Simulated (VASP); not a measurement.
A run of VASP 6.6.1:

Contents of INCAR:

```
PREC = Accurate
ENCUT = 520
EDIFF = 1E-7
ISMEAR = 0
SIGMA = 0.01
LREAL = F
LASPH = T
NELM = 120
ALGO = Normal
ISIF = 2
LWAVE = F
LCHARG = F
GGA = PS
IBRION = 2
NSW = 60
EDIFFG = -0.01
GGA_COMPAT = F
NELMIN = 4
NELMDL = -8
```

File KPOINTS:

```
regular mesh
0
Gamma
  1 1 1
```

The input POSCAR:

```
N
1.0
   12.0000000000      0.0000000000      0.0000000000
    0.0000000000     12.2000000000      0.0000000000
    0.0000000000      0.0000000000     12.4000000000
N
2
Direct
    0.5000000000      0.5000000000      0.4557258065
    0.5000000000      0.5000000000      0.5442741935
```

Potentials or basis: VASP PAW PBE potentials, release 64 (N).

Run with:

```bash
$ cat potpaw_PBE.64/N/POTCAR > POTCAR
$ mpirun -np 1 vasp_gam > vasp.out
```

Hardware: 1 thread of Intel Xeon 8481C, on a shared host.

Problem. How long does it take, and how much memory?

Solution. Wall time 8.4 min on 1 thread of Intel Xeon 8481C (shared host), peak memory 1.5 GiB. Counts: scf iterations 83, k points 1, ion steps 8.
